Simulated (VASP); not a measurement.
# Al16O in VASP: further runs

Runs on Al16O. Level: PBE. Tasks: single point.

Everything below comes from runs of VASP 6.6.1. Logs are shortened: lines on timing, memory, paths and dates and some standing lists are left out, and cuts for length are marked.

### Step 1. The cell of the first run

The cell holds a slab with vacuum, 17 atoms: a = 5.714 Å, b = 8.080 Å, c = 19.743 Å, α = 90.00°, β = 90.00°, γ = 90.00°.

### Step 2. Single point, PBE

INCAR

```
SYSTEM = Al16O
ALGO = Normal
DIPOL = 0.5 0.5 0.320
EDIFF = 1E-7
ENCUT = 520
GGA = PE
IDIPOL = 3
ISIF = 2
ISMEAR = 0
LASPH = .True.
LCHARG = .False.
LDIPOL = .True.
LREAL = Auto
LWAVE = .False.
NBANDS = 41
NELM = 60
PREC = Accurate
SIGMA = 0.1
```

KPOINTS

```
k-points
0
Gamma
  5 4 1
  0 0 0
```

POSCAR

```
Al16O
1.0
    5.7135165838      0.0000000000      0.0000000000
    0.0000000000      8.0801326416      0.0000000000
    0.0000000000      0.0000000000     19.7432786844
Al O
16 1
Direct
    0.2500000000      0.2500000000      0.2026005946
    0.2500000000      0.7500000000      0.2026005946
    0.7500000000      0.2500000000      0.2026005946
    0.7500000000      0.7500000000      0.2026005946
    0.0000000000      0.0000000000      0.2749482107
    0.0000000000      0.5000000000      0.2749482107
    0.5000000000      0.0000000000      0.2749482107
    0.5000000000      0.5000000000      0.2749482107
    0.2500000000      0.2500000000      0.3495466410
    0.2500000000      0.7500000000      0.3495466410
    0.7500000000      0.2500000000      0.3495466410
    0.7500000000      0.7500000000      0.3495466410
    0.0000000000      0.0000000000      0.4175232906
    0.0000000000      0.5000000000      0.4175232906
    0.5000000000      0.0000000000      0.4175232906
    0.5000000000      0.5000000000      0.4175232906
    0.1666666667      0.1250000000      0.4634273195
```

Potentials or basis: VASP PAW PBE potentials, release 64 (Al, O).

On the command line:

```sh
> cat potpaw_PBE.64/Al/POTCAR potpaw_PBE.64/O/POTCAR > POTCAR
> mpirun -np 1 vasp_std > vasp.out
```

OUTCAR:

```text
SYSTEM = Al16O
   EDIFF = 1E-7
   ENCUT = 520
   GGA = PE
   ISIF = 2
   ISMEAR = 0
   LASPH = .True.
   LREAL = Auto
   NELM = 60
   PREC = Accurate

 ion  position               nearest neighbor table
   1  0.250  0.250  0.203-   3 2.86   3 2.86   6 2.86   7 2.86   8 2.86   5 2.86   9 2.90
   2  0.250  0.750  0.203-   4 2.86   4 2.86   6 2.86   7 2.86   8 2.86   5 2.86  10 2.90
   3  0.750  0.250  0.203-   1 2.86   1 2.86   6 2.86   7 2.86   8 2.86   5 2.86  11 2.90
   4  0.750  0.750  0.203-   2 2.86   2 2.86   6 2.86   7 2.86   8 2.86   5 2.86  12 2.90
   5  0.000  0.000  0.275-  13 2.81   7 2.86   7 2.86   4 2.86   1 2.86   2 2.86   3 2.86  11 2.88
                            12 2.88   9 2.88  10 2.88
   6  0.000  0.500  0.275-  14 2.81   8 2.86   8 2.86   4 2.86   1 2.86   2 2.86   3 2.86  11 2.88
                            12 2.88   9 2.88  10 2.88
   7  0.500  0.000  0.275-  15 2.81   5 2.86   5 2.86   4 2.86   1 2.86   2 2.86   3 2.86  11 2.88
                            12 2.88   9 2.88  10 2.88
   8  0.500  0.500  0.275-  16 2.81   6 2.86   6 2.86   4 2.86   1 2.86   2 2.86   3 2.86  11 2.88
                            12 2.88   9 2.88  10 2.88
   9  0.250  0.250  0.350-  17 2.51  14 2.81  15 2.81  16 2.81  13 2.81  11 2.86  11 2.86   8 2.88
                             5 2.88   6 2.88   7 2.88   1 2.90
  10  0.250  0.750  0.350-  13 2.81  14 2.81  15 2.81  16 2.81  12 2.86  12 2.86   7 2.88   8 2.88
                             5 2.88   6 2.88   2 2.90
  11  0.750  0.250  0.350-  13 2.81  14 2.81  15 2.81  16 2.81   9 2.86   9 2.86   7 2.88   8 2.88
                             5 2.88   6 2.88   3 2.90
  12  0.750  0.750  0.350-  13 2.81  14 2.81  15 2.81  16 2.81  10 2.86  10 2.86   7 2.88   8 2.88
                             5 2.88   6 2.88   4 2.90
  13  0.000  0.000  0.418-  17 1.66  10 2.81  11 2.81  12 2.81   9 2.81   5 2.81  15 2.86  15 2.86

  14  0.000  0.500  0.418-   9 2.81  10 2.81  11 2.81  12 2.81   6 2.81  16 2.86  16 2.86
  15  0.500  0.000  0.418-  17 2.34  10 2.81  11 2.81  12 2.81   9 2.81   7 2.81  13 2.86  13 2.86

  16  0.500  0.500  0.418-   9 2.81  10 2.81  11 2.81  12 2.81   8 2.81  14 2.86  14 2.86
  17  0.167  0.125  0.463-  13 1.66  15 2.34   9 2.51

  LATTYP: Found a simple orthorhombic cell.
 ALAT       =     5.7135165838
 B/A-ratio  =     1.4142135624
 C/A-ratio  =     3.4555388778

  Lattice vectors:

 A1 = (   5.7135165838,   0.0000000000,   0.0000000000)
 A2 = (   0.0000000000,   8.0801326416,   0.0000000000)
 A3 = (   0.0000000000,   0.0000000000,  19.7432786844)

Analysis of symmetry for initial positions (statically):
=====================================================================
 Subroutine PRICEL returns:
 Original cell was already a primitive cell.

 Routine SETGRP: Setting up the symmetry group for a
 simple orthorhombic supercell.

 Subroutine GETGRP returns: Found  1 space group operations
 (whereof  1 operations were pure point group operations)
 out of a pool of  8 trial point group operations.

The static configuration has the point symmetry C_1 .

Analysis of symmetry for dynamics (positions and initial velocities):
=====================================================================
 Subroutine PRICEL returns:
 Original cell was already a primitive cell.

 Routine SETGRP: Setting up the symmetry group for a
 simple orthorhombic supercell.

 Subroutine GETGRP returns: Found  1 space group operations
 (whereof  1 operations were pure point group operations)
 out of a pool of  8 trial point group operations.

The dynamic configuration has the point symmetry C_1 .

 Subroutine INISYM returns: Found  1 space group operations
 (whereof  1 operations are pure point group operations),
 and found     1 'primitive' translations

----------------------------------------------------------------------------------------

                                     Primitive cell

  volume of cell :     911.4676

  direct lattice vectors                    reciprocal lattice vectors
     5.713516584  0.000000000  0.000000000     0.175023558  0.000000000  0.000000000
     0.000000000  8.080132642  0.000000000     0.000000000  0.123760345  0.000000000
     0.000000000  0.000000000 19.743278684     0.000000000  0.000000000  0.050650149

  length of vectors
     5.713516584  8.080132642 19.743278684     0.175023558  0.123760345  0.050650149

  position of ions in fractional coordinates (direct lattice)
     0.250000000  0.250000000  0.202600595
     0.250000000  0.750000000  0.202600595
     0.750000000  0.250000000  0.202600595
     0.750000000  0.750000000  0.202600595
[... 52 lines left out ...]
  Shift w.r.t. Gamma in fractional coordinates (k-lattice)
     0.000000000  0.000000000  0.000000000

 Subroutine IBZKPT returns following result:
 ===========================================

 Found     11 irreducible k-points:

 Following reciprocal coordinates:
            Coordinates               Weight
  0.000000  0.000000  0.000000      1.000000
  0.200000  0.000000  0.000000      2.000000
  0.400000  0.000000  0.000000      2.000000
  0.000000  0.250000  0.000000      2.000000
  0.200000  0.250000  0.000000      2.000000
  0.200000 -0.250000  0.000000      2.000000
  0.400000  0.250000  0.000000      2.000000
  0.400000 -0.250000  0.000000      2.000000
  0.000000  0.500000  0.000000      1.000000
  0.200000  0.500000  0.000000      2.000000
  0.400000  0.500000  0.000000      2.000000
   k-points           NKPTS =     11   k-points in BZ     NKDIM =     11   number of bands    NBANDS=     41
   number of dos      NEDOS =    301   number of ions     NIONS =     17
   total plane-waves  NPLWV = 378000
   dimension x,y,z NGX =    42 NGY =   60 NGZ =  150
   dimension x,y,z NGXF=    84 NGYF=  120 NGZF=  300
   ions per type =              16   1
   NGX,Y,Z   is equivalent  to a cutoff of  12.22, 12.34, 12.63 a.u.
   NGXF,Y,Z  is equivalent  to a cutoff of  24.44, 24.69, 25.26 a.u.
 SYSTEM =  Al16O
   PREC   = accura    normal or accurate (medium, high low for compatibility)
   ISTART =      0    job   : 0-new  1-cont  2-samecut
   ICHARG =      2    charge: 1-file 2-atom 10-const
   ISPIN  =      1    spin polarized calculation?
   LNONCOLLINEAR =      F non collinear calculations
   LSORBIT =      F    spin-orbit coupling
   LASPH  =      T    aspherical Exc in radial PAW
   ENCUT  =  520.0 eV  38.22 Ry    6.18 a.u.  10.62 15.02 36.71*2*pi/ulx,y,z
   NELM   =     60;   NELMIN=  2; NELMDL= -5     # of ELM steps
   EDIFF  = 0.1E-06   stopping-criterion for ELM
   LREAL  =      T    real-space projection
   EDIFFG = 0.1E-05   stopping-criterion for IOM
   NSW    =      0    number of steps for IOM
   IBRION =     -1    ionic relax: 0-MD 1-quasi-New 2-CG
   NFREE  =      0    steps in history (QN), initial steepest desc. (CG)
   ISIF   =      2    stress and relaxation
   ISYM   =      2    0-nonsym 1-usesym 2-fastsym
   POTIM  = 0.5000    time-step for ionic-motion
   TEBEG  =    0.0;   TEEND  =   0.0 temperature during run
   PSTRESS=    0.0 pullay stress
   NELECT =      54.0000    total number of electrons
   NUPDOWN=      -1.0000    fix difference up-down
   EMIN   =  10.00;   EMAX   =-10.00  energy-range for DOS
   EFERMI =   0.00;   METHOD = LEGACY
   ISMEAR =     0;   SIGMA  =   0.10  broadening in eV -4-tet -1-fermi 0-gaus
   EFERMI_NEDOS =   21; number of points for ismear=-14 and -15
   IALGO  =     38    algorithm
   IMIX   =      4    mixing-type and parameters
     AMIX     =   0.40;   BMIX     =  1.00
     AMIX_MAG =   1.60;   BMIX_MAG =  1.00
  volume/ion in A,a.u.               =      53.62       361.82
  Fermi-wavevector in a.u.,A,eV,Ry     =   0.638203  1.206029  5.541699  0.407303
  Thomas-Fermi vector in A             =   1.703466
   LORBIT       =      0    0 simple, 1 ext, 2 COOP (PROOUT), +10 PAW based schemes
   GGA     = PE    functional components
   LHFCALC =     F    Hartree Fock is set to
   AEXX    =    0.0000 exact exchange contribution
   IVDW    =     0    specifies the selected vdW correction
   LEPSILON=     F    determine dielectric tensor
   LRPA    =     F    only Hartree local field effects (RPA)
 non-spin polarized calculation
 Gauss-broadening in eV      SIGMA  =   0.10
  energy-cutoff  :      520.00
  volume of cell :      911.47
 maximum number of plane-waves:     24626
   NGX = 21   NGY = 31   NGZ = 73

 dipolmoment           0.000000      0.000000     -0.093537 electrons x Angstroem

 number of electron      53.9999995 magnetization

 dipolmoment           0.000000      0.000000      0.110072 electrons x Angstroem

 Free energy of the ion-electron system (eV)
  ---------------------------------------------------
  ext. energy  EPLUGINS =         0.00000000
  ---------------------------------------------------
  free energy    TOTEN  =       -62.18757538 eV

  energy without entropy =      -62.15676118  energy(sigma->0) =      -62.17216828

 E-fermi :  -0.6640     XC(G=0):  -4.0490

 val. band max:       -0.6672581072   @ k =   0.0000   0.2500   0.0000
 cond. band min:      -0.6531759434   @ k =   0.4000   0.0000   0.0000
 fundamental gap:      0.0140821639
 Fermi energy:        -0.6639781713

 k-point     1 :       0.0000    0.0000    0.0000
  band No.  band energies     occupation
      1     -18.7794      2.00000
      2     -10.8133      2.00000
      3      -8.6748      2.00000
      4      -8.5980      2.00000
      5      -8.3003      2.00000
      6      -6.5473      2.00000
[... 451 lines left out ...]
     38       2.2029      0.00000
     39       2.3737      0.00000
 [bands above 39 left out]

------------------------ aborting loop because EDIFF is reached ----------------------------------------

 vacuum level on the upper side and lower side of the slab       (xc-potential included)         0.181        -0.257

  FORCE on cell =-STRESS in cart. coord.  units (eV):
  Direction    XX          YY          ZZ          XY          YZ          ZX
  --------------------------------------------------------------------------------------
  -------------------------------------------------------------------------------------
  Total      -13.0206735     -2.2076409     -1.8946620      1.5473381     -0.0913537      2.7133030
  in kB      -22.8877327     -3.8805899     -3.3304358      2.7199101     -0.1605815      4.7694425
  external PRESSURE =     -10.0329195 kB  Pullay stress =       0.0000000 kB

 VOLUME and BASIS-vectors are now :
 -----------------------------------------------------------------------------
  energy-cutoff  :      520.00
  volume of cell :      911.47
      direct lattice vectors                 reciprocal lattice vectors
     5.713516584  0.000000000  0.000000000     0.175023558  0.000000000  0.000000000
     0.000000000  8.080132642  0.000000000     0.000000000  0.123760345  0.000000000
     0.000000000  0.000000000 19.743278684     0.000000000  0.000000000  0.050650149

 POSITION                                       TOTAL-FORCE (eV/Angst)
 -----------------------------------------------------------------------------------
      1.42838      2.02003      4.00000         0.058972      0.004296      0.178950
      1.42838      6.06010      4.00000         0.001941     -0.047835      0.194199
      4.28514      2.02003      4.00000        -0.056616      0.016449      0.212736
      4.28514      6.06010      4.00000         0.024057     -0.090576      0.258787
      0.00000      0.00000      5.42838        -0.086733      0.139724     -0.092190
      0.00000      4.04007      5.42838        -0.045942      0.067145     -0.236417
[... 9 lines left out ...]
      2.85676      4.04007      8.24328         0.003487      0.034478     -0.041684
      0.95225      1.01002      9.14957         2.622362      0.537171      0.059557
 -----------------------------------------------------------------------------------
    total drift:                                0.000019     -0.000697      0.002225

  FREE ENERGIE OF THE ION-ELECTRON SYSTEM (eV)
  ---------------------------------------------------
  free  energy   TOTEN  =       -62.1875753818 eV

  energy  without entropy=      -62.1567611783  energy(sigma->0) =      -62.17216828

 vacuum level on the upper side and lower side of the slab         3.909         3.448
```

It took 20 min on 1 thread of Intel Xeon 8259CL, shared host; peak memory 0.86 GiB.

Results:

```yaml
Free_energy: -62.1876 eV
Largest_force: 2.677 eV/Å
Band_gap_on_the_k_mesh: zero (bands 27 and 28 overlap by 0.70 eV)
```

Forces in eV/Å, atoms in the order of the input:
```
Al   0.059  0.004  0.179
Al   0.002 -0.048  0.194
Al  -0.057  0.016  0.213
Al   0.024 -0.091  0.259
Al  -0.087  0.140 -0.092
Al  -0.046  0.067 -0.236
Al   0.005  0.124 -0.132
Al   0.086  0.039 -0.257
Al  -0.115 -0.045  0.381
Al   0.041  0.120  0.092
Al  -0.196 -0.037 -0.197
Al   0.018 -0.011  0.011
Al  -1.922 -1.301 -0.941
Al   0.022 -0.006  0.015
Al  -0.460  0.456  0.495
Al   0.003  0.034 -0.042
O    2.622  0.537  0.060
```

### Step 3. Single point, PBE

INCAR

```
PREC = Accurate ; ENCUT = 520
EDIFF = 1E-6 ; ISMEAR = 0
SIGMA = 0.1 ; LREAL = Auto
LASPH = T ; NELM = 80
ALGO = Normal ; ISIF = 2
LWAVE = F ; LCHARG = F
LDIPOL = T ; IDIPOL = 3
DIPOL = 0.5 0.5 0.321 ; GGA = PE
NBANDS = 41
```

KPOINTS

```
Automatic mesh
0
Gamma
  5 4 1
```

POSCAR, as its differences from that of step 2:

```diff
@@ -24,2 +24,2 @@
     0.5000000000      0.5000000000      0.4175232906
-    0.1666666667      0.1250000000      0.4634273195
+    0.0833333333      0.1250000000      0.4801393368
```

Potentials or basis: VASP PAW PBE potentials, release 64 (Al, O).

On the command line:

```sh
> cat potpaw_PBE.64/Al/POTCAR potpaw_PBE.64/O/POTCAR > POTCAR
> mpirun -np 1 vasp_std > vasp.out
```

Wall time 23 min (1 thread of Intel Xeon 8259CL, shared host); peak memory 0.86 GiB.

It converged, with:

```
Free energy            : -61.3811 eV
Largest force          : 1.077 eV/Å
Band gap on the k mesh : zero (bands 27 and 28 overlap by 0.68 eV)
```

Forces on the atoms (eV/Å):
```
Al   0.048  0.019  0.177
Al  -0.004 -0.057  0.198
Al  -0.046  0.022  0.222
Al   0.026 -0.071  0.257
Al  -0.064  0.131 -0.126
Al  -0.011  0.044 -0.222
Al   0.018  0.090 -0.227
Al   0.041  0.013 -0.249
Al  -0.042  0.015  0.070
Al   0.044  0.126  0.063
Al  -0.135 -0.005 -0.146
Al  -0.014  0.058  0.016
Al  -0.716 -0.704 -0.379
Al   0.033 -0.164  0.133
Al  -0.174  0.097  0.168
Al  -0.003 -0.010 -0.023
O    0.999  0.395  0.068
```

Levels at points of the mesh, in eV from the Fermi level:
```tsv
k point	band 24	band 25	band 26	band 27	band 28	band 29	band 30	band 31
(0.00, 0.00, 0.00)	-1.17	-0.90	-0.56	-0.47	-0.41	0.22	0.36	0.64
(0.00, 0.50, 0.00)	-0.87	-0.81	-0.77	-0.64	-0.45	0.30	0.40	0.78
```

### Step 4. Single point, PBE

INCAR

```
PREC     = Accurate       # precision mode
ENCUT    = 520            # plane-wave cutoff, eV
EDIFF    = 1E-7           # SCF threshold, eV
ISMEAR   = 0              # smearing method
SIGMA    = 0.1            # smearing width, eV
LREAL    = Auto         
LASPH    = True           # aspherical terms in the spheres
NELM     = 60             # most SCF steps
ALGO     = Normal         # electronic algorithm
ISIF     = 2              # what is computed and relaxed
LWAVE    = False          # write WAVECAR
LCHARG   = True           # write CHGCAR
LDIPOL   = True         
IDIPOL   = 3            
DIPOL    = 0.5 0.5 0.321
GGA      = PE             # functional
LELF     = True           # ELF
LVHAR    = True         
LVACPOTAV= True         
NBANDS   = 41             # bands
```

KPOINTS is that of step 3.

POSCAR, as its differences from that of step 3:

```diff
@@ -24,2 +24,2 @@
     0.5000000000      0.5000000000      0.4175232906
-    0.0833333333      0.1250000000      0.4801393368
+    0.1666666667      0.0625000000      0.4810884207
```

On the command line:

```sh
> cat potpaw_PBE.64/Al/POTCAR potpaw_PBE.64/O/POTCAR > POTCAR
> mpirun -np 1 vasp_std > vasp.out
```

Wall time 23 min (1 thread of Intel Xeon 8259CL, shared host); peak memory 0.86 GiB.

The run converged. Its results:

```yaml
Free_energy: -62.1414 eV
Largest_force: 2.633 eV/Å
Band_gap_on_the_k_mesh: zero (bands 27 and 28 overlap by 0.66 eV)
```

Forces in eV/Å, atoms in the order of the input:
```
Al   0.013  0.030  0.161
Al  -0.015 -0.057  0.188
Al   0.007 -0.021  0.271
Al   0.042 -0.045  0.297
Al  -0.113  0.087 -0.132
Al  -0.001  0.048 -0.263
Al   0.070  0.079 -0.193
Al   0.012  0.028 -0.239
Al  -0.004  0.167 -0.167
Al   0.040 -0.059 -0.115
Al  -0.072 -0.084 -0.035
Al  -0.001  0.055  0.065
Al  -1.711 -0.526 -0.911
Al   0.046 -0.022  0.033
Al  -0.908  0.347  0.956
Al  -0.038 -0.003  0.020
O    2.632 -0.024  0.064
```

Levels at points of the mesh, in eV from the Fermi level:
```
           k point  band 23  band 24  band 25  band 26  band 27  band 28  band 29  band 30  band 31  band 32
(0.00, 0.00, 0.00)    -1.55    -1.33    -0.76    -0.64    -0.55    -0.51     0.24     0.37     0.53     1.37
(0.00, 0.50, 0.00)    -1.11    -0.93    -0.91    -0.87    -0.78    -0.47     0.24     0.30     0.97     1.21
```

### Step 5. Overview

```tsv
cell	gap on the mesh (eV)	largest force (eV/Å)
as given, atomic positions A	none	2.68
as given, atomic positions B	none	1.08
as given, atomic positions C	none	2.63
```

Alike in all rows: task single point; level PBE; potentials or basis VASP PAW PBE potentials, release 64 (Al, O); no spin polarisation; k mesh 5 × 4 × 1; cutoff (eV) 520; smearing gaussian 0.1 eV.

Absolute energies hang on the potentials; compare differences alone.

The gap in the log of VASP goes by the Fermi energy; the results here count the filled bands.